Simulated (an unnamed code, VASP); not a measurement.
Ga5As2N3: VASP beside the unnamed code

```
CELL_PARAMETERS angstrom
-1.78077 1.78077 12.51985
1.78077 -1.78077 12.51985
1.78077 1.78077 -12.51985
ATOMIC_POSITIONS crystal
Ga 0.91853 0.91853 0.00000
Ga 0.50000 0.50000 0.00000
Ga 0.08147 0.08147 0.00000
Ga 0.70815 0.70815 0.00000
Ga 0.29185 0.29185 0.00000
As 0.14480 0.64480 0.50000
As 0.35520 0.85520 0.50000
N 0.53965 0.03965 0.50000
N 0.75000 0.25000 0.50000
N 0.96035 0.46035 0.50000
```

Alike in both runs: functional PBE; k mesh 6 × 6 × 6; occupations gaussian, width 0.1 eV; no spin polarisation.

The unnamed code relaxed the structure, and its values are those at the end. VASP's run is a single point on that final structure, the one shown.

```csv
,VASP,unnamed code
version,VASP 6.6.1,unnamed code
potentials or method,"VASP PAW PBE potentials, release 64 (Ga_d, As, N)","scalar-relativistic, plane waves, PAW"
plane-wave cutoff (eV),520,420
valence electrons in the cell,90,110
```

The unnamed code gave:

* gap on the k mesh at the Fermi level (eV): none
* pressure (GPa): -0.1
* rms of the force components (eV/Å): 0.005

Q: Estimate VASP's values.

A: gap on the k mesh at the Fermi level (eV): none; pressure (GPa): 0.2; rms of the force components (eV/Å): 0.005.

A gap of «none» marks a metal or a gap that the smearing closes. With one functional, cell and mesh, what is left measures potentials, basis and numerics. VASP's potentials hold 90 valence electrons a cell and the unnamed code's 110, so a difference there can come from the potentials and not from the codes.

The k mesh is coarse, so the values compare programs but aren't converged.

Cost of the runs:

- unnamed code: 75 s of wall time on 4 threads of an Arm Neoverse V1, started by `dft run input.yaml --threads 4 --pin off --max-ram 8192MiB --backend cpu --events-out ev --progress --plain --runs-dir out`.

Each time is that of a single run on a shared host, so it is rough. The unnamed code's time covers its whole relaxation, of 6 steps. The unnamed code was a development build. These times show the scale of the cost.
